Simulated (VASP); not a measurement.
# Ga18HN18 (a cell with a defect) in VASP: single point with PBE

Aim: the single point of Ga18HN18 (a cell with a defect) with PBE.

Everything below comes from runs of VASP 6.6.1. Logs are shortened: lines on timing, memory, paths and dates and some standing lists are left out, and cuts for length are marked.

## 1. The cell of the first run

The cell holds a defect, 37 atoms: a = 7.653 Å, b = 7.653 Å, c = 7.653 Å, α = 78.22°, β = 78.22°, γ = 78.22°.

## 2. Single point, PBE (with an interstitial atom, then relaxed in part)

Input file INCAR:

```
ALGO = Normal
EDIFF = 1E-6
ENCUT = 520
GGA = PE
GGA_COMPAT = False
ISIF = 2
ISMEAR = 0
LASPH = True
LCHARG = False
LREAL = Auto
LWAVE = False
NBANDS = 186
NELECT = 324.0
NELM = 120
PREC = Accurate
SIGMA = 0.01
```

Input file KPOINTS:

```
Automatic mesh
0
Gamma
  2 2 2
  0.5 0.5 0.5
```

Input file POSCAR:

```
Ga18HN18
1.0
   -0.0000000001      5.5743817708     -5.2431684095
    4.8275562239     -2.7871908853     -5.2431684095
   -4.8275562239     -2.7871908854     -5.2431684095
Ga N H
18 18 1
Direct
    0.9484142909      0.2797753770      0.2769745102
    0.2796049484      0.9486089935      0.2769840278
    0.9567015228      0.5954127598      0.9362009491
    0.6076582922      0.6078643979      0.2831444289
    0.2799469462      0.2801681657      0.9413401884
    0.9463111745      0.9464747643      0.6116184507
    0.5951179780      0.9568846244      0.9361978077
    0.2812206518      0.6136867024      0.6082862136
    0.6135249132      0.2813800756      0.6082943418
    0.8971236066      0.8971976167      0.2352972747
    0.2251370715      0.5590334324      0.2208776594
    0.8904300872      0.2220307850      0.8881853308
    0.5588437211      0.2252737137      0.2209039817
    0.2218195452      0.8905850656      0.8881760986
    0.8931784641      0.5571740041      0.5536046774
    0.5578126932      0.5579912102      0.8855523515
    0.2245250017      0.2246913300      0.5544021496
    0.5570030923      0.8933262305      0.5535923744
    0.8215868422      0.1550135925      0.1521478289
    0.1549251244      0.8217592409      0.1521267001
    0.8203903343      0.4841488494      0.8159273279
    0.4903526257      0.4904983881      0.1489398329
    0.1536529039      0.1538224520      0.8174662417
    0.8195723850      0.8197316653      0.4893594994
    0.4839485987      0.8205567058      0.8159166874
    0.1556418951      0.4881481006      0.4834308934
    0.4879856361      0.1557930118      0.4834494578
    0.0978939158      0.0980834679      0.4304059675
    0.4349135229      0.7676035601      0.4256597753
    0.1020152655      0.4298509583      0.0968770146
    0.7674167994      0.4350821237      0.4256851182
    0.4296322457      0.1022316196      0.0968746510
    0.0979145220      0.7632941163      0.7628900143
    0.7784395140      0.7786098110      0.0800690480
    0.4326455248      0.4328016370      0.7608191084
    0.7631264988      0.0980483003      0.7629234752
    0.8571466945      0.8578503033      0.9804878071
```

Potentials or basis: VASP PAW PBE potentials, release 64 (Ga_d, N, H).

Run with:

```console
> cat potpaw_PBE.64/Ga_d/POTCAR potpaw_PBE.64/N/POTCAR potpaw_PBE.64/H/POTCAR > POTCAR
> mpirun -np 1 vasp_std > vasp.out
```

OUTCAR:

```text
EDIFF = 1E-6
   ENCUT = 520
   GGA = PE
   ISIF = 2
   ISMEAR = 0
   LASPH = True
   LREAL = Auto
   NELECT = 324.0
   NELM = 120
   PREC = Accurate

 ion  position               nearest neighbor table
   1  0.948  0.280  0.277-  30 1.96  28 1.96  31 1.97  19 1.97
   2  0.280  0.949  0.277-  32 1.96  28 1.96  29 1.97  20 1.97
   3  0.957  0.595  0.936-  30 1.92  21 1.93  33 1.97  34 2.07
   4  0.608  0.608  0.283-  29 1.93  31 1.93  22 1.94  34 2.21
   5  0.280  0.280  0.941-  30 1.96  32 1.96  35 1.97  23 1.97
   6  0.946  0.946  0.612-  28 1.96  33 1.97  36 1.97  24 1.97
[... 25 lines left out ...]
  32  0.430  0.102  0.097-   7 1.92   5 1.96   2 1.96  13 1.97
  33  0.098  0.763  0.763-   3 1.97   6 1.97  14 1.97   8 1.97
  34  0.778  0.779  0.080-  37 1.04   3 2.07  10 2.07   7 2.07   4 2.21
  35  0.433  0.433  0.761-   9 1.96   8 1.96  16 1.97   5 1.97
  36  0.763  0.098  0.763-   7 1.97   6 1.97  12 1.97   9 1.97
  37  0.857  0.858  0.980-  34 1.04

  LATTYP: Found a trigonal (rhomboedric) cell.
 ALAT       =     7.6527476828
 COS(alpha) =     0.2041157919

  Lattice vectors:

 A1 = (  -0.0000000001,   5.5743817708,  -5.2431684095)
 A2 = (   4.8275562239,  -2.7871908853,  -5.2431684095)
 A3 = (  -4.8275562239,  -2.7871908854,  -5.2431684095)

Analysis of symmetry for initial positions (statically):
=====================================================================
 Subroutine PRICEL returns:
 Original cell was already a primitive cell.

 Routine SETGRP: Setting up the symmetry group for a
 trigonal (rhombohedral) supercell.

 Subroutine GETGRP returns: Found  1 space group operations
 (whereof  1 operations were pure point group operations)
 out of a pool of 12 trial point group operations.

The static configuration has the point symmetry C_1 .

Analysis of symmetry for dynamics (positions and initial velocities):
=====================================================================
 Subroutine PRICEL returns:
 Original cell was already a primitive cell.

 Routine SETGRP: Setting up the symmetry group for a
 trigonal (rhombohedral) supercell.

 Subroutine GETGRP returns: Found  1 space group operations
 (whereof  1 operations were pure point group operations)
 out of a pool of 12 trial point group operations.

The dynamic configuration has the point symmetry C_1 .

 Subroutine INISYM returns: Found  1 space group operations
 (whereof  1 operations are pure point group operations),
 and found     1 'primitive' translations

----------------------------------------------------------------------------------------

                                     Primitive cell

  volume of cell :     423.2911

  direct lattice vectors                    reciprocal lattice vectors
    -0.000000000  5.574381771 -5.243168409    -0.000000000  0.119594727 -0.063574791
     4.827556224 -2.787190885 -5.243168409     0.103572072 -0.059797364 -0.063574791
    -4.827556224 -2.787190885 -5.243168409    -0.103572072 -0.059797364 -0.063574791

  length of vectors
     7.652747683  7.652747683  7.652747683     0.135442433  0.135442433  0.135442433

  position of ions in fractional coordinates (direct lattice)
     0.948414291  0.279775377  0.276974510
     0.279604948  0.948608994  0.276984028
     0.956701523  0.595412760  0.936200949
     0.607658292  0.607864398  0.283144429
     0.279946946  0.280168166  0.941340188
     0.946311175  0.946474764  0.611618451
[... 29 lines left out ...]
     0.763126499  0.098048300  0.762923475
     0.857146695  0.857850303  0.980487807

  ion indices of the primitive-cell ions
   primitive index   ion index
                 1           1
                 2           2
                 3           3
                 4           4
                 5           5
                 6           6
[... 29 lines left out ...]
                36          36
                37          37

----------------------------------------------------------------------------------------

 KPOINTS: Automatic mesh

Automatic generation of k-mesh.
 Grid dimensions read from file:
 generate k-points for:    2    2    2

 Generating k-lattice:

  Cartesian coordinates                     Fractional coordinates (reciprocal lattice)
    -0.000000000  0.059797364 -0.031787395     0.500000000  0.000000000  0.000000000
     0.051786036 -0.029898682 -0.031787395     0.000000000  0.500000000 -0.000000000
    -0.051786036 -0.029898682 -0.031787395     0.000000000  0.000000000  0.500000000

  Length of vectors
     0.067721217  0.067721217  0.067721217

  Shift w.r.t. Gamma in fractional coordinates (k-lattice)
     0.500000000  0.500000000  0.500000000

 Subroutine IBZKPT returns following result:
 ===========================================

 Found      4 irreducible k-points:

 Following reciprocal coordinates:
            Coordinates               Weight
  0.250000  0.250000  0.250000      2.000000
 -0.250000  0.250000  0.250000      2.000000
  0.250000 -0.250000  0.250000      2.000000
  0.250000  0.250000 -0.250000      2.000000
   k-points           NKPTS =      4   k-points in BZ     NKDIM =      4   number of bands    NBANDS=    186
   number of dos      NEDOS =    301   number of ions     NIONS =     37
   total plane-waves  NPLWV = 216000
   dimension x,y,z NGX =    60 NGY =   60 NGZ =   60
   dimension x,y,z NGXF=   120 NGYF=  120 NGZF=  120
   ions per type =              18  18   1
   NGX,Y,Z   is equivalent  to a cutoff of  13.03, 13.03, 13.03 a.u.
   NGXF,Y,Z  is equivalent  to a cutoff of  26.07, 26.07, 26.07 a.u.
 SYSTEM =  unknown system
   PREC   = accura    normal or accurate (medium, high low for compatibility)
   ISTART =      0    job   : 0-new  1-cont  2-samecut
   ICHARG =      2    charge: 1-file 2-atom 10-const
   ISPIN  =      1    spin polarized calculation?
   LNONCOLLINEAR =      F non collinear calculations
   LSORBIT =      F    spin-orbit coupling
   LASPH  =      T    aspherical Exc in radial PAW
   ENCUT  =  520.0 eV  38.22 Ry    6.18 a.u.  14.23 14.23 14.23*2*pi/ulx,y,z
   NELM   =    120;   NELMIN=  2; NELMDL= -5     # of ELM steps
   EDIFF  = 0.1E-05   stopping-criterion for ELM
   LREAL  =      T    real-space projection
   EDIFFG = 0.1E-04   stopping-criterion for IOM
   NSW    =      0    number of steps for IOM
   IBRION =     -1    ionic relax: 0-MD 1-quasi-New 2-CG
   NFREE  =      0    steps in history (QN), initial steepest desc. (CG)
   ISIF   =      2    stress and relaxation
   ISYM   =      2    0-nonsym 1-usesym 2-fastsym
   POTIM  = 0.5000    time-step for ionic-motion
   TEBEG  =    0.0;   TEEND  =   0.0 temperature during run
   PSTRESS=    0.0 pullay stress
   NELECT =     324.0000    total number of electrons
   NUPDOWN=      -1.0000    fix difference up-down
   EMIN   =  10.00;   EMAX   =-10.00  energy-range for DOS
   EFERMI =   0.00;   METHOD = LEGACY
   ISMEAR =     0;   SIGMA  =   0.01  broadening in eV -4-tet -1-fermi 0-gaus
   EFERMI_NEDOS =   21; number of points for ismear=-14 and -15
   IALGO  =     38    algorithm
   IMIX   =      4    mixing-type and parameters
     AMIX     =   0.40;   BMIX     =  1.00
     AMIX_MAG =   1.60;   BMIX_MAG =  1.00
  volume/ion in A,a.u.               =      11.44        77.20
  Fermi-wavevector in a.u.,A,eV,Ry     =   1.497534  2.829930 30.512550  2.242609
  Thomas-Fermi vector in A             =   2.609410
   LORBIT       =      0    0 simple, 1 ext, 2 COOP (PROOUT), +10 PAW based schemes
   GGA     = PE    functional components
   LHFCALC =     F    Hartree Fock is set to
   AEXX    =    0.0000 exact exchange contribution
   IVDW    =     0    specifies the selected vdW correction
   LEPSILON=     F    determine dielectric tensor
   LRPA    =     F    only Hartree local field effects (RPA)
 non-spin polarized calculation
 Gauss-broadening in eV      SIGMA  =   0.01
  energy-cutoff  :      520.00
  volume of cell :      423.29
 maximum number of plane-waves:     11401
 NGX is ok and might be reduce to    60

 number of electron     324.0000015 magnetization

 Free energy of the ion-electron system (eV)
  ---------------------------------------------------
  ext. energy  EPLUGINS =         0.00000000
  ---------------------------------------------------
  free energy    TOTEN  =      -227.42086567 eV

  energy without entropy =     -227.42086567  energy(sigma->0) =     -227.42086567

 E-fermi :   4.9898     XC(G=0): -11.5096

 val. band max:        4.8758566180   @ k =   0.2500   0.2500   0.2500
 cond. band min:       7.8959603467   @ k =   0.2500   0.2500   0.2500
 fundamental gap:      3.0201037287
 Fermi energy:         4.9897754813

 k-point     1 :       0.2500    0.2500    0.2500
  band No.  band energies     occupation
      1     -11.3314      2.00000
      2     -10.4637      2.00000
      3     -10.0947      2.00000
      4     -10.0850      2.00000
      5     -10.0116      2.00000
      6      -9.9497      2.00000
[... 166 lines left out ...]
    173      10.1754      0.00000
    174      10.2518      0.00000

 k-point     2 :      -0.2500    0.2500    0.2500
  band No.  band energies     occupation
      1     -11.3227      2.00000
      2     -10.4064      2.00000
      3     -10.1581      2.00000
      4     -10.0952      2.00000
      5     -10.0121      2.00000
      6      -9.9866      2.00000
[... 166 lines left out ...]
    173      10.4716      0.00000
    174      10.6490      0.00000

 k-point     3 :       0.2500   -0.2500    0.2500
  band No.  band energies     occupation
      1     -11.3227      2.00000
      2     -10.4064      2.00000
      3     -10.1582      2.00000
      4     -10.0951      2.00000
      5     -10.0127      2.00000
      6      -9.9859      2.00000
[... 166 lines left out ...]
    173      10.4720      0.00000
    174      10.6490      0.00000

 k-point     4 :       0.2500    0.2500   -0.2500
  band No.  band energies     occupation
      1     -11.3232      2.00000
      2     -10.4031      2.00000
      3     -10.1593      2.00000
      4     -10.0950      2.00000
      5     -10.0177      2.00000
      6      -9.9898      2.00000
[... 166 lines left out ...]
    173      10.4842      0.00000
    174      10.6336      0.00000
 [bands above 174 left out]

------------------------ aborting loop because EDIFF is reached ----------------------------------------

  FORCE on cell =-STRESS in cart. coord.  units (eV):
  Direction    XX          YY          ZZ          XY          YZ          ZX
  --------------------------------------------------------------------------------------
  -------------------------------------------------------------------------------------
  Total       -7.5007209     -5.3226562     -4.7842186     -1.8756261      0.6830703      1.1994228
  in kB      -28.3905937    -20.1465128    -18.1085002     -7.0993361      2.5854544      4.5398737
  external PRESSURE =     -22.2152022 kB  Pullay stress =       0.0000000 kB

 VOLUME and BASIS-vectors are now :
 -----------------------------------------------------------------------------
  energy-cutoff  :      520.00
  volume of cell :      423.29
      direct lattice vectors                 reciprocal lattice vectors
    -0.000000000  5.574381771 -5.243168409    -0.000000000  0.119594727 -0.063574791
     4.827556224 -2.787190885 -5.243168409     0.103572072 -0.059797364 -0.063574791
    -4.827556224 -2.787190885 -5.243168409    -0.103572072 -0.059797364 -0.063574791

 POSITION                                       TOTAL-FORCE (eV/Angst)
 -----------------------------------------------------------------------------------
      0.01352      3.73506     -7.89183        -0.002239     -0.000483      0.001534
      3.24231     -1.85734     -7.89201        -0.001190     -0.001810      0.000807
     -1.64517      1.06412    -13.04666        -0.012360      0.019922      0.016137
      1.56760      0.90391     -7.85776        -0.005393     -0.000293      0.002389
     -3.19185     -1.84405     -7.87238         0.000097      0.000664      0.004346
      1.61654      0.93240    -13.13101         0.001793     -0.000279      0.001130
[... 29 lines left out ...]
     -3.20972      1.85427     -8.51542        -0.002506      0.001433     -0.002772
     -0.59204     -0.34574    -14.13288         0.030288      0.021224     -0.011994
 -----------------------------------------------------------------------------------
    total drift:                               -0.007768     -0.002245     -0.009134

  FREE ENERGIE OF THE ION-ELECTRON SYSTEM (eV)
  ---------------------------------------------------
  free  energy   TOTEN  =      -227.4208656662 eV

  energy  without entropy=     -227.4208656662  energy(sigma->0) =     -227.42086567
```

Wall time 13 min (1 thread of Intel Xeon Platinum 8259CL at 2.50GHz (Skylake/Cascade Lake), shared host); peak memory 0.6 GiB.

Results:

* Free energy: -227.4209 eV
* Largest force: 0.039 eV/Å

Forces in eV/Å, atoms in the order of the input:
```
Ga  -0.002  0.000  0.002
Ga  -0.001 -0.002  0.001
Ga  -0.012  0.020  0.016
Ga  -0.005  0.000  0.002
Ga   0.000  0.001  0.004
Ga   0.002  0.000  0.001
Ga   0.016 -0.024  0.016
Ga  -0.006  0.001  0.003
Ga  -0.003 -0.006  0.003
Ga  -0.008 -0.008 -0.023
Ga  -0.002 -0.004  0.001
Ga  -0.001  0.005 -0.001
Ga  -0.002  0.005 -0.002
Ga   0.007 -0.002 -0.003
Ga  -0.001  0.001 -0.001
Ga   0.002  0.003  0.000
Ga  -0.005 -0.003 -0.005
Ga   0.000  0.000 -0.004
N   -0.001  0.001  0.001
N   -0.001 -0.003  0.003
N    0.001 -0.004 -0.007
N    0.007  0.003 -0.008
N    0.000  0.000  0.002
N    0.005  0.003  0.006
N   -0.003  0.003 -0.006
N    0.002 -0.002  0.001
N   -0.001  0.001  0.002
N    0.001  0.001 -0.002
N    0.005  0.003  0.000
N    0.004 -0.005  0.001
N    0.009  0.003  0.000
N   -0.003  0.006  0.001
N    0.001 -0.003 -0.002
N   -0.032 -0.016  0.012
N    0.002  0.000 -0.001
N   -0.003  0.001 -0.003
H    0.030  0.021 -0.012
```

Caveat: the cell carries a net charge on a neutralising background, which shifts energy and pressure; the cell differs from its parent crystal (with an interstitial atom, then relaxed in part); the cell is charged against a uniform background, so pressure and absolute levels hang on convention.
